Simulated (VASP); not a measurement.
Input of a VASP 6.6.1 run:

INCAR

```
  PREC = Accurate
  ENCUT = 600
  EDIFF = 1E-7
  ISMEAR = 0
  SIGMA = 0.1
  LREAL = Auto
  LASPH = True
  NELM = 80
  ALGO = Fast
  ISIF = 3
  LWAVE = False
  LCHARG = False
  GGA = PE
  IBRION = 2
  NSW = 70
  EDIFFG = -0.04
  ISYM = 0
```

Contents of KPOINTS:

```
Automatic mesh
0
Gamma
  2 2 2
  0.5 0.5 0.5
```

Contents of POSCAR:

```
TiAl3
1.0
   -5.7680202880     -1.9226734293     -4.3114047966
    1.9226734293     -5.7680202880      4.3114047966
   -1.9226734293      5.7680202880      4.3114047966
Ti Al
5 15
Direct
    0.2019676157      0.4013576585      0.8005601720
    0.8036357440      0.5984748221      0.2025264526
    0.3954039465      0.8003551864      0.6049736357
    0.5978844366      0.1971641758      0.4008521855
    0.0996657087      0.4478680416      0.1484345510
    0.0026174091      0.9932204632      0.0018315352
    0.3955693429      0.3017770514      0.0950482847
    0.2065112050      0.9022741131      0.2999349817
    0.0045044286      0.5008589141      0.5061341661
    0.5944249953      0.6911531026      0.8949567978
    0.8039908692      0.1041798697      0.7047947235
    0.6968389822      0.6490732100      0.5493760839
    0.4986069428      0.2470921626      0.7498262727
    0.2949586242      0.8496034913      0.9480270046
    0.8969643217      0.0468798848      0.3446568727
    0.4972089265      0.7499149898      0.2475706309
    0.3039626976      0.3512205766      0.4504883278
    0.1029935921      0.9581482588      0.6497883197
    0.6993325248      0.1535878377      0.0518700948
    0.9015006782      0.5556212276      0.8523684645
```

Potentials or basis: VASP PAW PBE potentials, release 64 (Ti_sv, Al).

Launch:

```bash
$ cat potpaw_PBE.64/Ti_sv/POTCAR potpaw_PBE.64/Al/POTCAR > POTCAR
$ mpirun -np 1 vasp_std > vasp.out
```

(1) What does it give for the relaxed volume?

(2) Predict the band gap on the k mesh.

Answers

(1) 16.20 Å³/atom.

(2) zero (an odd number of electrons rules out a gap without spin polarisation).

Caveat: the k points lie up to 0.52 Å⁻¹ apart in the final cell, too coarse for converged energies and pressures of a metal.

Time and hardware: the PBE cell relaxation behind this (20 atoms in its input) took 55 min of wall time on one MPI rank of Intel Xeon 6975P-C (Granite Rapids). The host was shared, so the time is rough.
